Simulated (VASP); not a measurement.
# Sn3GeO4 (P4mm) in VASP: notebook

The runs below take Sn3GeO4 through single point, with PBE.

All numbers are computed with VASP 6.6.1; they aren't measurements. Logs are shortened: lines on timing, memory, paths and dates and some standing lists are left out, and cuts for length are marked.

### Step 1. The cell of the first run

It takes space group P4mm (No. 99, tetragonal). The conventional cell has a = 3.811 Å, b = 3.811 Å, c = 9.898 Å, α = 90.00°, β = 90.00°, γ = 90.00°. Within 3.0 Å of Sn (site symmetry 4mm) lie 4 O at 2.24 Å. Within 3.0 Å of Sn (site symmetry 4mm) lie 4 O at 2.24 Å. Within 3.0 Å of Sn (site symmetry 4mm) lie 4 O at 2.24 Å. Within 2.8 Å of Ge (site symmetry 4mm) lie 4 O at 2.14 Å. Within 3.0 Å of O (site symmetry 2mm) lie 4 Sn at 2.24 Å and 4 O at 2.69 Å. O (site symmetry 2mm) has 2 Ge at 2.14 Å and 2 Sn at 2.24 Å and 4 O at 2.69 Å within 2.8 Å.

### Step 2. Single point, PBE

Contents of INCAR:

```
SYSTEM = Sn3GeO4
ALGO = Normal ; EDIFF = 1E-6
ENCUT = 520 ; GGA = PE
ISIF = 2 ; ISMEAR = 0
LASPH = .TRUE. ; LCHARG = .TRUE.
LELF = .TRUE. ; LREAL = .FALSE.
LVHAR = .TRUE. ; LWAVE = .FALSE.
NBANDS = 50 ; NELM = 80
PREC = Accurate ; SIGMA = 0.1
```

Contents of KPOINTS:

```
k-points
0
G
  4 4 2
  0 0 0
```

Contents of POSCAR:

```
Sn3GeO4
1.0
    3.8105637000      0.0000000000      0.0000000000
    0.0000000000      3.8105637000      0.0000000000
    0.0000000000      0.0000000000      9.8978652000
Sn Ge O
3 1 4
Direct
    0.5000000000      0.5000000000      0.1243020000
    0.5000000000      0.5000000000      0.6092240000
    0.0000000000      0.0000000000      0.8857500000
    0.0000000000      0.0000000000      0.3918130000
    0.0000000000      0.5000000000      0.0045120000
    0.0000000000      0.5000000000      0.4899430000
    0.5000000000      0.0000000000      0.0045120000
    0.5000000000      0.0000000000      0.4899430000
```

Potentials or basis: VASP PAW PBE potentials, release 64 (Sn_d, Ge_d, O).

The run is started by

```sh
$ cat potpaw_PBE.64/Sn_d/POTCAR potpaw_PBE.64/Ge_d/POTCAR potpaw_PBE.64/O/POTCAR > POTCAR
$ mpirun -np 1 vasp_std > vasp.out
```

OUTCAR:

```text
SYSTEM = Sn3GeO4
   EDIFF = 1E-6
   ENCUT = 520
   GGA = PE
   ISIF = 2
   ISMEAR = 0
   LASPH = .TRUE.
   LREAL = .FALSE.
   NELM = 80
   PREC = Accurate

 ion  position               nearest neighbor table
   1  0.500  0.500  0.124-   5 2.24   7 2.24   7 2.24   5 2.24   3 3.58   3 3.58   3 3.58   3 3.58

   2  0.500  0.500  0.609-   6 2.24   8 2.24   8 2.24   6 2.24
   3  0.000  0.000  0.886-   5 2.24   7 2.24   5 2.24   7 2.24   1 3.58   1 3.58   1 3.58   1 3.58

   4  0.000  0.000  0.392-   6 2.14   8 2.14   6 2.14   8 2.14
   5  0.000  0.500  0.005-   3 2.24   3 2.24   1 2.24   1 2.24
   6  0.000  0.500  0.490-   4 2.14   4 2.14   2 2.24   2 2.24
   7  0.500  0.000  0.005-   3 2.24   3 2.24   1 2.24   1 2.24
   8  0.500  0.000  0.490-   4 2.14   4 2.14   2 2.24   2 2.24

  LATTYP: Found a simple tetragonal cell.
 ALAT       =     3.8105637000
 C/A-ratio  =     2.5974805775

  Lattice vectors:

 A1 = (   3.8105637000,   0.0000000000,   0.0000000000)
 A2 = (   0.0000000000,   3.8105637000,   0.0000000000)
 A3 = (   0.0000000000,   0.0000000000,   9.8978652000)

Analysis of symmetry for initial positions (statically):
=====================================================================
 Subroutine PRICEL returns:
 Original cell was already a primitive cell.

 Routine SETGRP: Setting up the symmetry group for a
 simple tetragonal supercell.

 Subroutine GETGRP returns: Found  8 space group operations
 (whereof  8 operations were pure point group operations)
 out of a pool of 16 trial point group operations.

The static configuration has the point symmetry C_4v.

Analysis of symmetry for dynamics (positions and initial velocities):
=====================================================================
 Subroutine PRICEL returns:
 Original cell was already a primitive cell.

 Routine SETGRP: Setting up the symmetry group for a
 simple tetragonal supercell.

 Subroutine GETGRP returns: Found  8 space group operations
 (whereof  8 operations were pure point group operations)
 out of a pool of 16 trial point group operations.

The dynamic configuration has the point symmetry C_4v.

 Subroutine INISYM returns: Found  8 space group operations
 (whereof  8 operations are pure point group operations),
 and found     1 'primitive' translations

----------------------------------------------------------------------------------------

                                     Primitive cell

  volume of cell :     143.7209

  direct lattice vectors                    reciprocal lattice vectors
     3.810563700  0.000000000  0.000000000     0.262428365  0.000000000  0.000000000
     0.000000000  3.810563700  0.000000000     0.000000000  0.262428365  0.000000000
     0.000000000  0.000000000  9.897865200     0.000000000  0.000000000  0.101031887

  length of vectors
     3.810563700  3.810563700  9.897865200     0.262428365  0.262428365  0.101031887

  position of ions in fractional coordinates (direct lattice)
     0.500000000  0.500000000  0.124302000
     0.500000000  0.500000000  0.609224000
     0.000000000  0.000000000  0.885750000
     0.000000000  0.000000000  0.391813000
     0.000000000  0.500000000  0.004512000
     0.000000000  0.500000000  0.489943000
     0.500000000  0.000000000  0.004512000
     0.500000000  0.000000000  0.489943000

  ion indices of the primitive-cell ions
   primitive index   ion index
                 1           1
                 2           2
                 3           3
                 4           4
                 5           5
                 6           6
                 7           7
                 8           8

----------------------------------------------------------------------------------------

 KPOINTS: k-points

Automatic generation of k-mesh.
 Grid dimensions read from file:
 generate k-points for:    4    4    2

 Generating k-lattice:

  Cartesian coordinates                     Fractional coordinates (reciprocal lattice)
     0.065607091  0.000000000  0.000000000     0.250000000  0.000000000  0.000000000
     0.000000000  0.065607091  0.000000000     0.000000000  0.250000000  0.000000000
     0.000000000  0.000000000  0.050515944     0.000000000  0.000000000  0.500000000

  Length of vectors
     0.065607091  0.065607091  0.050515944

  Shift w.r.t. Gamma in fractional coordinates (k-lattice)
     0.000000000  0.000000000  0.000000000

 Subroutine IBZKPT returns following result:
 ===========================================

 Found     12 irreducible k-points:

 Following reciprocal coordinates:
            Coordinates               Weight
  0.000000  0.000000  0.000000      1.000000
  0.250000  0.000000  0.000000      4.000000
  0.500000  0.000000  0.000000      2.000000
  0.250000  0.250000  0.000000      4.000000
  0.500000  0.250000  0.000000      4.000000
  0.500000  0.500000  0.000000      1.000000
  0.000000  0.000000  0.500000      1.000000
  0.250000  0.000000  0.500000      4.000000
  0.500000  0.000000  0.500000      2.000000
  0.250000  0.250000  0.500000      4.000000
  0.500000  0.250000  0.500000      4.000000
  0.500000  0.500000  0.500000      1.000000
   k-points           NKPTS =     12   k-points in BZ     NKDIM =     12   number of bands    NBANDS=     50
   number of dos      NEDOS =    301   number of ions     NIONS =      8
   total plane-waves  NPLWV =  62720
   dimension x,y,z NGX =    28 NGY =   28 NGZ =   80
   dimension x,y,z NGXF=    56 NGYF=   56 NGZF=  160
   ions per type =               3   1   4
   NGX,Y,Z   is equivalent  to a cutoff of  12.22, 12.22, 13.44 a.u.
   NGXF,Y,Z  is equivalent  to a cutoff of  24.43, 24.43, 26.87 a.u.
 SYSTEM =  Sn3GeO4
   PREC   = accura    normal or accurate (medium, high low for compatibility)
   ISTART =      0    job   : 0-new  1-cont  2-samecut
   ICHARG =      2    charge: 1-file 2-atom 10-const
   ISPIN  =      1    spin polarized calculation?
   LNONCOLLINEAR =      F non collinear calculations
   LSORBIT =      F    spin-orbit coupling
   LASPH  =      T    aspherical Exc in radial PAW
   ENCUT  =  520.0 eV  38.22 Ry    6.18 a.u.   7.09  7.09 18.40*2*pi/ulx,y,z
   NELM   =     80;   NELMIN=  2; NELMDL= -5     # of ELM steps
   EDIFF  = 0.1E-05   stopping-criterion for ELM
   LREAL  =      F    real-space projection
   EDIFFG = 0.1E-04   stopping-criterion for IOM
   NSW    =      0    number of steps for IOM
   IBRION =     -1    ionic relax: 0-MD 1-quasi-New 2-CG
   NFREE  =      0    steps in history (QN), initial steepest desc. (CG)
   ISIF   =      2    stress and relaxation
   ISYM   =      2    0-nonsym 1-usesym 2-fastsym
   POTIM  = 0.5000    time-step for ionic-motion
   TEBEG  =    0.0;   TEEND  =   0.0 temperature during run
   PSTRESS=    0.0 pullay stress
   NELECT =      80.0000    total number of electrons
   NUPDOWN=      -1.0000    fix difference up-down
   EMIN   =  10.00;   EMAX   =-10.00  energy-range for DOS
   EFERMI =   0.00;   METHOD = LEGACY
   ISMEAR =     0;   SIGMA  =   0.10  broadening in eV -4-tet -1-fermi 0-gaus
   EFERMI_NEDOS =   21; number of points for ismear=-14 and -15
   IALGO  =     38    algorithm
   IMIX   =      4    mixing-type and parameters
     AMIX     =   0.40;   BMIX     =  1.00
     AMIX_MAG =   1.60;   BMIX_MAG =  1.00
  volume/ion in A,a.u.               =      17.97       121.23
  Fermi-wavevector in a.u.,A,eV,Ry     =   1.346681  2.544859 24.674853  1.813551
  Thomas-Fermi vector in A             =   2.474493
   LORBIT       =      0    0 simple, 1 ext, 2 COOP (PROOUT), +10 PAW based schemes
   GGA     = PE    functional components
   LHFCALC =     F    Hartree Fock is set to
   AEXX    =    0.0000 exact exchange contribution
   IVDW    =     0    specifies the selected vdW correction
   LEPSILON=     F    determine dielectric tensor
   LRPA    =     F    only Hartree local field effects (RPA)
 non-spin polarized calculation
 Gauss-broadening in eV      SIGMA  =   0.10
  energy-cutoff  :      520.00
  volume of cell :      143.72
 maximum number of plane-waves:      3896
   NGX = 15   NGY = 15   NGZ = 37

 number of electron      79.9999979 magnetization

 Free energy of the ion-electron system (eV)
  ---------------------------------------------------
  ext. energy  EPLUGINS =         0.00000000
  ---------------------------------------------------
  free energy    TOTEN  =       -45.59170705 eV

  energy without entropy =      -45.59170705  energy(sigma->0) =      -45.59170705

 E-fermi :   6.0019     XC(G=0):  -9.9336

 val. band max:        5.5000197700   @ k =   0.0000   0.0000   0.0000
 cond. band min:       6.4322541689   @ k =   0.5000   0.5000   0.0000
 fundamental gap:      0.9322343988
 Fermi energy:         6.0018835941

 k-point     1 :       0.0000    0.0000    0.0000
  band No.  band energies     occupation
      1     -19.0403      2.00000
      2     -18.9793      2.00000
      3     -18.9698      2.00000
      4     -18.9698      2.00000
      5     -18.9573      2.00000
      6     -15.8930      2.00000
[... 42 lines left out ...]
     49      11.3991      0.00000
     50      11.3991      0.00000

 k-point     2 :       0.2500    0.0000    0.0000
  band No.  band energies     occupation
      1     -19.0301      2.00000
      2     -18.9810      2.00000
      3     -18.9801      2.00000
      4     -18.9695      2.00000
      5     -18.9534      2.00000
      6     -15.8671      2.00000
[... 42 lines left out ...]
     49      11.6345      0.00000
     50      11.7185      0.00000

 k-point     3 :       0.5000    0.0000    0.0000
  band No.  band energies     occupation
      1     -19.0171      2.00000
      2     -18.9926      2.00000
      3     -18.9826      2.00000
      4     -18.9693      2.00000
      5     -18.9499      2.00000
      6     -15.7845      2.00000
[... 42 lines left out ...]
     49      11.9958      0.00000
     50      11.9996      0.00000

 k-point     4 :       0.2500    0.2500    0.0000
  band No.  band energies     occupation
      1     -19.0198      2.00000
      2     -18.9830      2.00000
      3     -18.9817      2.00000
      4     -18.9753      2.00000
      5     -18.9511      2.00000
      6     -15.8544      2.00000
[... 42 lines left out ...]
     49      11.6455      0.00000
     50      12.0344      0.00000

 k-point     5 :       0.5000    0.2500    0.0000
  band No.  band energies     occupation
      1     -19.0063      2.00000
      2     -18.9923      2.00000
      3     -18.9843      2.00000
      4     -18.9762      2.00000
      5     -18.9486      2.00000
      6     -15.8071      2.00000
[... 42 lines left out ...]
     49      11.9331      0.00000
     50      12.3716      0.00000

 k-point     6 :       0.5000    0.5000    0.0000
  band No.  band energies     occupation
      1     -18.9919      2.00000
      2     -18.9919      2.00000
      3     -18.9870      2.00000
      4     -18.9862      2.00000
      5     -18.9469      2.00000
      6     -15.8364      2.00000
[... 42 lines left out ...]
     49      11.2043      0.00000
     50      11.8311      0.00000

 k-point     7 :       0.0000    0.0000    0.5000
  band No.  band energies     occupation
      1     -19.0403      2.00000
      2     -18.9793      2.00000
      3     -18.9698      2.00000
      4     -18.9698      2.00000
      5     -18.9573      2.00000
      6     -15.8930      2.00000
[... 42 lines left out ...]
     49      12.7501      0.00000
     50      12.8154      0.00000

 k-point     8 :       0.2500    0.0000    0.5000
  band No.  band energies     occupation
      1     -19.0301      2.00000
      2     -18.9810      2.00000
      3     -18.9801      2.00000
      4     -18.9695      2.00000
      5     -18.9534      2.00000
      6     -15.8671      2.00000
[... 42 lines left out ...]
     49      11.5601      0.00000
     50      11.7124      0.00000

 k-point     9 :       0.5000    0.0000    0.5000
  band No.  band energies     occupation
      1     -19.0171      2.00000
      2     -18.9926      2.00000
      3     -18.9826      2.00000
      4     -18.9693      2.00000
      5     -18.9499      2.00000
      6     -15.7843      2.00000
[... 42 lines left out ...]
     49      11.8298      0.00000
     50      11.9863      0.00000

 k-point    10 :       0.2500    0.2500    0.5000
  band No.  band energies     occupation
      1     -19.0198      2.00000
      2     -18.9830      2.00000
      3     -18.9817      2.00000
      4     -18.9753      2.00000
      5     -18.9511      2.00000
      6     -15.8544      2.00000
[... 42 lines left out ...]
     49      11.8771      0.00000
     50      12.0423      0.00000

 k-point    11 :       0.5000    0.2500    0.5000
  band No.  band energies     occupation
      1     -19.0063      2.00000
      2     -18.9923      2.00000
      3     -18.9843      2.00000
      4     -18.9762      2.00000
      5     -18.9486      2.00000
      6     -15.8072      2.00000
[... 42 lines left out ...]
     49      12.2383      0.00000
     50      12.5400      0.00000

 k-point    12 :       0.5000    0.5000    0.5000
  band No.  band energies     occupation
      1     -18.9920      2.00000
      2     -18.9920      2.00000
      3     -18.9870      2.00000
      4     -18.9862      2.00000
      5     -18.9469      2.00000
      6     -15.8366      2.00000
[... 42 lines left out ...]
     49      11.3661      0.00000
     50      11.5151      0.00000

------------------------ aborting loop because EDIFF is reached ----------------------------------------

  FORCE on cell =-STRESS in cart. coord.  units (eV):
  Direction    XX          YY          ZZ          XY          YZ          ZX
  --------------------------------------------------------------------------------------
  -------------------------------------------------------------------------------------
  Total        0.2049027      0.2049027      0.2558850      0.0000000      0.0000000     -0.0000000
  in kB        2.2842220      2.2842220      2.8525643      0.0000000      0.0000000     -0.0000000
  external PRESSURE =       2.4736695 kB  Pullay stress =       0.0000000 kB

 VOLUME and BASIS-vectors are now :
 -----------------------------------------------------------------------------
  energy-cutoff  :      520.00
  volume of cell :      143.72
      direct lattice vectors                 reciprocal lattice vectors
     3.810563700  0.000000000  0.000000000     0.262428365  0.000000000  0.000000000
     0.000000000  3.810563700  0.000000000     0.000000000  0.262428365  0.000000000
     0.000000000  0.000000000  9.897865200     0.000000000  0.000000000  0.101031887

 POSITION                                       TOTAL-FORCE (eV/Angst)
 -----------------------------------------------------------------------------------
      1.90528      1.90528      1.23032        -0.000000     -0.000000      0.073332
      1.90528      1.90528      6.03002        -0.000000      0.000000      0.072568
      0.00000      0.00000      8.76703        -0.000000     -0.000000     -0.072550
      0.00000      0.00000      3.87811         0.000000      0.000000     -0.075674
      0.00000      1.90528      0.04466        -0.000000      0.000000     -0.001462
      0.00000      1.90528      4.84939        -0.000000      0.000000      0.002624
      1.90528      0.00000      0.04466        -0.000000     -0.000000     -0.001462
      1.90528      0.00000      4.84939        -0.000000     -0.000000      0.002624
 -----------------------------------------------------------------------------------
    total drift:                                0.000000     -0.000000     -0.002358

  FREE ENERGIE OF THE ION-ELECTRON SYSTEM (eV)
  ---------------------------------------------------
  free  energy   TOTEN  =       -45.5917070468 eV

  energy  without entropy=      -45.5917070468  energy(sigma->0) =      -45.59170705
```

Run time: 53 s. Hardware: 1 thread of AMD EPYC 9R45 (Zen 5), shared host; peak memory 0.24 GiB.

Results:

| Quantity | Value |
| --- | --- |
| Free energy | -45.5917 eV |
| Pressure | 0.2 GPa |
| Largest force | 0.076 eV/Å |
| Band gap on the k mesh | 0.93 eV (least direct gap 1.63 eV) |

Forces on the atoms (eV/Å):
```
Sn   0.000  0.000  0.073
Sn   0.000  0.000  0.073
Sn   0.000  0.000 -0.073
Ge   0.000  0.000 -0.076
O    0.000  0.000 -0.001
O    0.000  0.000  0.003
O    0.000  0.000 -0.001
O    0.000  0.000  0.003
```

Caveat: spin-orbit coupling is left out, which moves the levels of the heavy elements.

### Step 3. Single point, PBE (15.81 Å³/atom)

This run uses another cell than the first one, of 15.81 Å³/atom.

Contents of INCAR:

```
ALGO     = Normal         # electronic algorithm
EDIFF    = 1E-7           # SCF threshold, eV
ENCUT    = 520            # plane-wave cutoff, eV
GGA      = PE             # functional
ISIF     = 2              # what is computed and relaxed
ISMEAR   = 0              # smearing method
LASPH    = True           # aspherical terms in the spheres
LCHARG   = True           # write CHGCAR
LELF     = True           # ELF
LREAL    = False          # projectors in reciprocal space
LVHAR    = True         
LWAVE    = False          # write WAVECAR
NBANDS   = 50             # bands
NELM     = 80             # most SCF steps
PREC     = Accurate       # precision mode
SIGMA    = 0.02           # smearing width, eV
```

Contents of KPOINTS:

```
k-points
0
Gamma
  8 8 4
```

Contents of POSCAR:

```
Sn3GeO4
1.0
    3.7504136535      0.0000000000      0.0000000000
    0.0000000000      3.7504136535      0.0000000000
    0.0000000000      0.0000000000      8.9917519303
Sn Ge O
3 1 4
Direct
    0.5000000000      0.5000000000      0.1365694004
    0.5000000000      0.5000000000      0.6210907613
    0.0000000000      0.0000000000      0.8741222311
    0.0000000000      0.0000000000      0.3819031251
    0.0000000000      0.5000000000      0.0041036908
    0.0000000000      0.5000000000      0.4890530503
    0.5000000000      0.0000000000      0.0041036908
    0.5000000000      0.0000000000      0.4890530503
```

Potentials or basis: VASP PAW PBE potentials, release 64 (Sn_d, Ge_d, O).

The run is started by

```sh
$ cat potpaw_PBE.64/Sn_d/POTCAR potpaw_PBE.64/Ge_d/POTCAR potpaw_PBE.64/O/POTCAR > POTCAR
$ mpirun -np 1 vasp_std > vasp.out
```

It took 3 min on 1 thread of AMD EPYC 9R45 (Zen 5), shared host; peak memory 0.34 GiB.

It converged, with:

| Property | Result |
| --- | --- |
| Free energy | -45.3955 eV |
| Pressure | 4.8 GPa |
| Largest force | 0.093 eV/Å |
| Band gap on the k mesh | zero (bands 40 and 41 overlap by 0.07 eV) |

Forces in eV/Å, atoms in the order of the input:
```
Sn   0.000  0.000  0.089
Sn   0.000  0.000  0.080
Sn   0.000  0.000 -0.093
Ge   0.000  0.000 -0.068
O    0.000  0.000  0.002
O    0.000  0.000 -0.006
O    0.000  0.000  0.002
O    0.000  0.000 -0.006
```

Stress tensor (GPa, compression positive):
```
4.86 0.00 0.00
0.00 4.86 0.00
0.00 0.00 4.75
```

Levels at points of the mesh, in eV from the Fermi level:
```
           k point  band 36  band 37  band 38  band 39  band 40  band 41  band 42  band 43  band 44  band 45
(0.00, 0.00, 0.00)    -2.89    -2.89    -2.80    -1.89    -0.22     1.67     2.74     2.74     2.74     3.62
(0.50, 0.00, 0.00)    -4.57    -2.75    -2.66    -1.61    -1.47     2.80     3.31     3.43     4.10     5.17
(0.50, 0.50, 0.00)    -2.30    -2.24    -2.21    -1.92    -1.59    -0.04    -0.04     2.63     2.63     4.71
(0.00, 0.00, 0.50)    -3.17    -2.89    -2.89    -1.00     0.03     1.53     2.22     3.35     3.35     3.52
(0.50, 0.00, 0.50)    -4.59    -2.18    -2.15    -2.01    -1.86     2.85     3.35     3.42     3.99     5.31
(0.50, 0.50, 0.50)    -2.32    -2.30    -2.24    -2.21    -2.12     0.83     0.83     1.25     1.25     5.19
```

Caveat: the cell stands under pressure; spin-orbit coupling is left out, which moves the levels of the heavy elements.

(Continued in part 2 of 2.)

The gap in the log of VASP goes by the Fermi energy; the results here count the filled bands.